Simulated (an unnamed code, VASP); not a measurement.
**HfOs: VASP beside the unnamed code**

```
Hf Os
1.0
     3.23900   -0.03239   -0.03239
    -0.03239    3.23900   -0.03239
    -0.03239   -0.03239    3.23900
Hf Os
1 1
Direct
  0.00000 0.00000 0.00000
  0.50000 0.50000 0.50000
```

Change from the starting cell: equal xy, yz and zx shear strains of -2 %.

Alike in both runs: task single point; functional PBEsol; k mesh 10 × 10 × 10; occupations fermi-dirac, width 0.05 eV; no spin polarisation.

|  | VASP | unnamed code |
| --- | --- | --- |
| version | VASP 6.6.1 | unnamed code |
| potentials or method | VASP PAW PBE potentials, release 64 (Hf_pv, Os), cutoff 520 eV | all-electron LAPW, scalar-relativistic |

The unnamed code gave:

```
pressure (GPa)                                                : -3.3
traceless stress, the component that is largest in VASP (GPa) : 2.39
```

Problem. What did VASP give for the same quantities?

Solution. Pressure (GPa): -4.3; traceless stress, the component that is largest in VASP (GPa): 2.35.

VASP's potentials were made for PBE, not for PBEsol. The unnamed code ran all-electron here, and VASP with PAW potentials.

Neither program's run includes spin-orbit coupling.

How long it took:

- unnamed code: 48 s of wall time on 1 thread of an Intel Xeon Platinum 8488C (Sapphire Rapids), started by `dft run input.yaml --threads 1 --pin off --max-ram 3072MiB --backend cpu --events-out ev --progress --plain --runs-dir out`.

Each time is that of a single run on a host shared with other jobs, which can slow it. A run may also have computed things that aren't shown. The unnamed code was a development build. These times show the scale of the cost.
